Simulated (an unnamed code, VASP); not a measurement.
**Two plane-wave programs on P**

POSCAR

```
P
1.0
    1.7257251780      0.9963478961      3.1296800121
   -1.7257251780      0.9963478961      3.1296800121
    0.0000000000     -1.9926957921      3.1296800121
P
2
Direct
    0.7729197500      0.7729197500      0.7729197500
    0.2270802500      0.2270802500      0.2270802500
```

Contents of INCAR.step1:

```
SYSTEM = P
ALGO = Normal
EDIFF = 1E-5
ENCUT = 520
GGA = PE
ISIF = 2
ISMEAR = -1
LASPH = .TRUE.
LREAL = .FALSE.
LWAVE = .TRUE.
NBANDS = 12
NELM = 100
PREC = Accurate
SIGMA = 0.05
```

The input INCAR.step2:

```
SYSTEM = P
AEXX = 0.05
ALGO = Normal
EDIFF = 1E-6
ENCUT = 520
GGA = PE
HFSCREEN = 0.2
ISIF = 2
ISMEAR = -1
ISTART = 1
LASPH = .TRUE.
LCHARG = .TRUE.
LELF = .TRUE.
LHFCALC = .TRUE.
LREAL = .FALSE.
LVHAR = .TRUE.
LWAVE = .FALSE.
NBANDS = 12
NELM = 100
PREC = Accurate
PRECFOCK = Normal
SIGMA = 0.05
```

Contents of KPOINTS:

```
k-points
0
G
  5 5 5
  0 0 0
```

input.yaml

```yaml
crystal:
  lattice:
    - [1.725725178, 0.9963478961, 3.1296800121]
    - [-1.725725178, 0.9963478961, 3.1296800121]
    - [0.0, -1.9926957921, 3.1296800121]
  atoms:
    - { symbol: P, position: [0.77291975, 0.77291975, 0.77291975] }
    - { symbol: P, position: [0.22708025, 0.22708025, 0.22708025] }
hamiltonian:
  xc: { exchange: pbe, correlation: pbe, exx: { coeff: 0.05, omega: 0.2 } }
  pseudopotentials: { kind: paw }
kpoints:
  mp_grid: { grid: [5, 5, 5] }
scf:
  occupations: { method: fermi_dirac, width: 0.05 }
output:
  forces: true
  stress: true
  eigenvalues: true
```

Alike in both runs: task single point; functional PBE-based screened hybrid with a share of 0.05 of exact exchange and HFSCREEN = 0.2; k mesh 5 × 5 × 5; occupations fermi-dirac, width 0.05 eV; no spin polarisation.

```csv
,VASP,unnamed code
version,VASP 6.6.1,unnamed code
potentials or method,"VASP PAW PBE potentials, release 64 (P)",unnamed-code PAW
plane-wave cutoff (eV),520,420
valence electrons in the cell,10,10
```

|  | VASP | unnamed code | unnamed code less VASP |
| --- | --- | --- | --- |
| gap on the k mesh at the Fermi level (eV) | none | none | - |
| pressure (GPa) | 1.2 | 1.6 | +0.39 |
| traceless stress, the component that is largest in VASP (GPa) | -0.80 | -0.94 | -0.138 |
| rms of the force components (eV/Å) | 0.008 | 0.022 | +0.0145 |

VASP's potentials were made for PBE, not for PBE-based screened hybrid. Atom by atom the forces differ by 0.030 eV/Å (rms over components). A gap of «none» marks a metal or a gap that the smearing closes. With one functional, cell and mesh, what is left measures potentials, basis and numerics.

The k mesh is coarse, so the values compare programs but aren't converged.

How long it took:

|  | VASP | unnamed code |
| --- | --- | --- |
| wall time | not given | 12 s |
| run on | 1 core | 2 threads |
| processor | Intel Xeon Platinum 8259CL (Skylake/Cascade Lake) | AMD EPYC 7R13 (Zen 3) |
| GPUs | none | 1 NVIDIA H100 GPU |
| launch command | `mpirun -np 1 vasp_std > vasp.out` | not recorded |

Each run was timed once on a shared host, so it is rough. A time includes anything else that the run computed. The unnamed code was a development build.
